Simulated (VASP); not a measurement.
# ZnAu (Pm-3m) in VASP: phonons with r2SCAN

Aim: the phonons of ZnAu with r2SCAN.

Program: VASP 6.6.1. These are calculated values, not measurements. Logs are shortened: lines on timing, memory, paths and dates and some standing lists are left out, and cuts for length are marked.

## (1) The cell of the first run

It takes space group Pm-3m (No. 221, cubic). Conventional cell: a = 3.148 Å, b = 3.148 Å, c = 3.148 Å, α = 90.00°, β = 90.00°, γ = 90.00°. Within 3.6 Å of Zn (site symmetry m-3m) lie 8 Au at 2.73 Å and 6 Zn at 3.15 Å. Within 3.6 Å of Au (site symmetry m-3m) lie 8 Zn at 2.73 Å and 6 Au at 3.15 Å.

## (2) Phonons, r2SCAN

Input file INCAR:

```
ALGO = Normal
EDIFF = 1E-8
ENCUT = 520
IBRION = 6
ISIF = 2
ISMEAR = 0
LASPH = T
LCHARG = F
LMIXTAU = T
LREAL = F
LWAVE = F
METAGGA = R2SCAN
NELM = 100
NFREE = 2
NSW = 1
POTIM = 0.015
PREC = Accurate
SIGMA = 0.15
```

Input file KPOINTS:

```
k-points
0
Gamma
  10 10 10
```

Input file POSCAR:

```
ZnAu
1.0
    3.1475172164      0.0000000000      0.0000000000
    0.0000000000      3.1475172164      0.0000000000
    0.0000000000      0.0000000000      3.1475172164
Zn Au
1 1
Direct
    0.5000000000      0.5000000000      0.5000000000
    0.0000000000      0.0000000000      0.0000000000
```

Potentials or basis: VASP PAW PBE potentials, release 64 (Zn, Au).

Launch:

```sh
$ cat potpaw_PBE.64/Zn/POTCAR potpaw_PBE.64/Au/POTCAR > POTCAR
$ mpirun -np 1 vasp_std > vasp.out
```

OUTCAR:

```text
EDIFF = 1E-8
   ENCUT = 520
   IBRION = 6
   ISIF = 2
   ISMEAR = 0
   LASPH = T
   LREAL = F
   METAGGA = R2SCAN
   NELM = 100
   NFREE = 2
   NSW = 1
   POTIM = 0.015
   PREC = Accurate

 ion  position               nearest neighbor table
   1  0.500  0.500  0.500-   2 2.73   2 2.73   2 2.73   2 2.73   2 2.73   2 2.73   2 2.73   2 2.73

   2  0.000  0.000  0.000-   1 2.73   1 2.73   1 2.73   1 2.73   1 2.73   1 2.73   1 2.73   1 2.73

  LATTYP: Found a simple cubic cell.
 ALAT       =     3.1475172164

  Lattice vectors:

 A1 = (   3.1475172164,   0.0000000000,   0.0000000000)
 A2 = (   0.0000000000,   3.1475172164,   0.0000000000)
 A3 = (   0.0000000000,   0.0000000000,   3.1475172164)

Analysis of symmetry for initial positions (statically):
=====================================================================
 Subroutine PRICEL returns:
 Original cell was already a primitive cell.

 Routine SETGRP: Setting up the symmetry group for a
 simple cubic supercell.

 Subroutine GETGRP returns: Found 48 space group operations
 (whereof 48 operations were pure point group operations)
 out of a pool of 48 trial point group operations.

The static configuration has the point symmetry O_h .

Analysis of symmetry for dynamics (positions and initial velocities):
=====================================================================
 Subroutine PRICEL returns:
 Original cell was already a primitive cell.

 Routine SETGRP: Setting up the symmetry group for a
 simple cubic supercell.

 Subroutine GETGRP returns: Found 48 space group operations
 (whereof 48 operations were pure point group operations)
 out of a pool of 48 trial point group operations.

The dynamic configuration has the point symmetry O_h .

 Subroutine INISYM returns: Found 48 space group operations
 (whereof 48 operations are pure point group operations),
 and found     1 'primitive' translations

----------------------------------------------------------------------------------------

                                     Primitive cell

  volume of cell :      31.1820

  direct lattice vectors                    reciprocal lattice vectors
     3.147517216  0.000000000  0.000000000     0.317710732  0.000000000  0.000000000
     0.000000000  3.147517216  0.000000000     0.000000000  0.317710732  0.000000000
     0.000000000  0.000000000  3.147517216     0.000000000  0.000000000  0.317710732

  length of vectors
     3.147517216  3.147517216  3.147517216     0.317710732  0.317710732  0.317710732

  position of ions in fractional coordinates (direct lattice)
     0.500000000  0.500000000  0.500000000
     0.000000000  0.000000000  0.000000000

  ion indices of the primitive-cell ions
   primitive index   ion index
                 1           1
                 2           2

----------------------------------------------------------------------------------------

 KPOINTS: k-points

Automatic generation of k-mesh.
 Grid dimensions read from file:
 generate k-points for:   10   10   10

 Generating k-lattice:

  Cartesian coordinates                     Fractional coordinates (reciprocal lattice)
     0.031771073  0.000000000  0.000000000     0.100000000  0.000000000  0.000000000
     0.000000000  0.031771073  0.000000000     0.000000000  0.100000000  0.000000000
     0.000000000  0.000000000  0.031771073     0.000000000  0.000000000  0.100000000

  Length of vectors
     0.031771073  0.031771073  0.031771073

  Shift w.r.t. Gamma in fractional coordinates (k-lattice)
     0.000000000  0.000000000  0.000000000

 Subroutine IBZKPT returns following result:
 ===========================================
[... 61 lines left out ...]
   EMIN   =  10.00;   EMAX   =-10.00  energy-range for DOS
   EFERMI =   0.00;   METHOD = LEGACY
   ISMEAR =     0;   SIGMA  =   0.15  broadening in eV -4-tet -1-fermi 0-gaus
   EFERMI_NEDOS =   21; number of points for ismear=-14 and -15
   IALGO  =     38    algorithm
   IMIX   =      4    mixing-type and parameters
     AMIX     =   0.40;   BMIX     =  1.00
     AMIX_MAG =   1.60;   BMIX_MAG =  1.00
  volume/ion in A,a.u.               =      15.59       105.21
  Fermi-wavevector in a.u.,A,eV,Ry     =   1.479163  2.795213 29.768497  2.187923
  Thomas-Fermi vector in A             =   2.593355
   LORBIT       =      0    0 simple, 1 ext, 2 COOP (PROOUT), +10 PAW based schemes
   METAGGA = R2SCAN    functional components
   LHFCALC =     F    Hartree Fock is set to
   AEXX    =    0.0000 exact exchange contribution
   IVDW    =     0    specifies the selected vdW correction
   LEPSILON=     F    determine dielectric tensor
   LRPA    =     F    only Hartree local field effects (RPA)
 finite differences with symmetry
 non-spin polarized calculation
 Gauss-broadening in eV      SIGMA  =   0.15
  energy-cutoff  :      520.00
  volume of cell :       31.18
 maximum number of plane-waves:       862
 NGX is ok and might be reduce to    24

--------------------------------------- Ionic step        1  -------------------------------------------

 number of electron      23.0000000 magnetization

 Free energy of the ion-electron system (eV)
  ---------------------------------------------------
  ext. energy  EPLUGINS =         0.00000000
  ---------------------------------------------------
  free energy    TOTEN  =       -59.94043980 eV

  energy without entropy =      -59.93545373  energy(sigma->0) =      -59.93794676

------------------------ aborting loop because EDIFF is reached ----------------------------------------

  FORCE on cell =-STRESS in cart. coord.  units (eV):
  Direction    XX          YY          ZZ          XY          YZ          ZX
  --------------------------------------------------------------------------------------
  -------------------------------------------------------------------------------------
  Total        0.0707791      0.0707791      0.0707791      0.0000000      0.0000000     -0.0000000
  in kB        3.6367308      3.6367308      3.6367308      0.0000000      0.0000000     -0.0000000
  external PRESSURE =       3.6367308 kB  Pullay stress =       0.0000000 kB
[... 131 lines left out ...]
--------------------------------------- Ionic step        5  -------------------------------------------

 number of electron      22.9999999 magnetization

 Free energy of the ion-electron system (eV)
  ---------------------------------------------------
  ext. energy  EPLUGINS =         0.00000000
  ---------------------------------------------------
  free energy    TOTEN  =       -59.94005589 eV

  energy without entropy =      -59.93507084  energy(sigma->0) =      -59.93756337

 E-fermi :   7.0034     XC(G=0): -13.4238

 val. band max:        6.7979121663   @ k =   0.3000   0.1000   0.0000
 cond. band min:       7.0457017556   @ k =   0.1000   0.3000   0.1000
 fundamental gap:      0.2477895894
 Fermi energy:         7.0033875328

 k-point     1 :       0.0000    0.0000    0.0000
  band No.  band energies     occupation
      1      -4.0413      2.00000
      2      -1.5275      2.00000
      3      -1.5271      2.00000
      4      -0.8184      2.00000
      5      -0.8181      2.00000
      6      -0.8181      2.00000
      7       1.2226      2.00000
      8       1.2232      2.00000
      9       2.9746      2.00000
     10       2.9746      2.00000
     11       2.9749      2.00000
     12      12.2609      0.00000
     13      12.2609      0.00000
     14      12.2621      0.00000
[... 401 lines left out ...]
      2      -1.1842      2.00000
      3      -1.1108      2.00000
      4      -0.8718      2.00000
      5      -0.8543      2.00000
      6      -0.6999      2.00000
      7       1.1649      2.00000
      8       1.4729      2.00000
      9       2.0637      2.00000
     10       2.1919      2.00000
     11       2.7823      2.00000
     12       7.0460      0.68772
     13      13.1495      0.00000
     14      13.8434      0.00000
     15      19.2057      0.00000

 [... further k-points ...]

------------------------ aborting loop because EDIFF is reached ----------------------------------------

  FORCE on cell =-STRESS in cart. coord.  units (eV):
  Direction    XX          YY          ZZ          XY          YZ          ZX
  --------------------------------------------------------------------------------------
  -------------------------------------------------------------------------------------
  Total        0.0715086      0.0736933      0.0736933      0.0000000     -0.0000000      0.0000000
  in kB        3.6742148      3.7864673      3.7864673      0.0000000     -0.0000000      0.0000000
  external PRESSURE =       3.7490498 kB  Pullay stress =       0.0000000 kB
[... 17 lines left out ...]
  FREE ENERGIE OF THE ION-ELECTRON SYSTEM (eV)
  ---------------------------------------------------
  free  energy   TOTEN  =       -59.9400558932 eV

  energy  without entropy=      -59.9350708390  energy(sigma->0) =      -59.93756337

 INTERNAL STRAIN TENSORS FROM DISPLACED ATOMS
 ============================================

 INTERNAL STRAIN TENSOR FOR ION    1 for displacements in x,y,z  (eV/Angst):
          X           Y           Z          XY          YZ          ZX
  --------------------------------------------------------------------------------
  x     0.00000     0.00000     0.00000     0.00000     0.00000     0.00000
  y     0.00000     0.00000     0.00000     0.00000     0.00000     0.00000
  z     0.00000     0.00000     0.00000     0.00000     0.00000     0.00000

 INTERNAL STRAIN TENSOR FOR ION    2 for displacements in x,y,z  (eV/Angst):
          X           Y           Z          XY          YZ          ZX
  --------------------------------------------------------------------------------
  x     0.00000     0.00000     0.00000     0.00000     0.00000     0.00000
  y     0.00000     0.00000     0.00000     0.00000     0.00000     0.00000
  z     0.00000     0.00000     0.00000     0.00000     0.00000     0.00000

 Eigenvectors and eigenvalues of the dynamical matrix
 ----------------------------------------------------

   1 f  =    4.223883 THz    26.539442 2PiTHz  140.893585 cm-1    17.468570 meV
             X         Y         Z           dx          dy          dz
      1.573759  1.573759  1.573759    -0.000000   -0.000000   -0.873253
      0.000000  0.000000  0.000000     0.000000    0.000000    0.487267
[... 21 lines left out ...]
   6 f/i=    0.058147 THz     0.365350 2PiTHz    1.939584 cm-1     0.240478 meV
             X         Y         Z           dx          dy          dz
      1.573759  1.573759  1.573759     0.026474   -0.486547    0.000000
      0.000000  0.000000  0.000000     0.047445   -0.871963    0.000000

 ELASTIC MODULI CONTR FROM IONIC RELAXATION (kBar)
 Direction    XX          YY          ZZ          XY          YZ          ZX
 --------------------------------------------------------------------------------
 XX           0.0000      0.0000      0.0000      0.0000      0.0000      0.0000
 YY           0.0000      0.0000      0.0000      0.0000      0.0000      0.0000
 ZZ           0.0000      0.0000      0.0000      0.0000      0.0000      0.0000
 XY           0.0000      0.0000      0.0000      0.0000      0.0000      0.0000
 YZ           0.0000      0.0000      0.0000      0.0000      0.0000      0.0000
 ZX           0.0000      0.0000      0.0000      0.0000      0.0000      0.0000
 --------------------------------------------------------------------------------
```

Run time: 6 min. Hardware: 1 thread of Intel Xeon Platinum 8124M at 3.00GHz (Skylake/Cascade Lake), shared host; peak memory 0.24 GiB.

Results:

```yaml
Highest_phonon_frequency_at_Γ: 141 cm⁻¹
```

Phonon frequencies in cm⁻¹ (negative: imaginary):
| q point | frequencies |
| --- | --- |
| (0.000, 0.000, 0.000) | -2 -2 -2 141 141 141 |

Caveat: the PAW data sets were made with another functional, which shifts forces and pressure a little; spin-orbit coupling is left out, which moves the levels of the heavy elements.
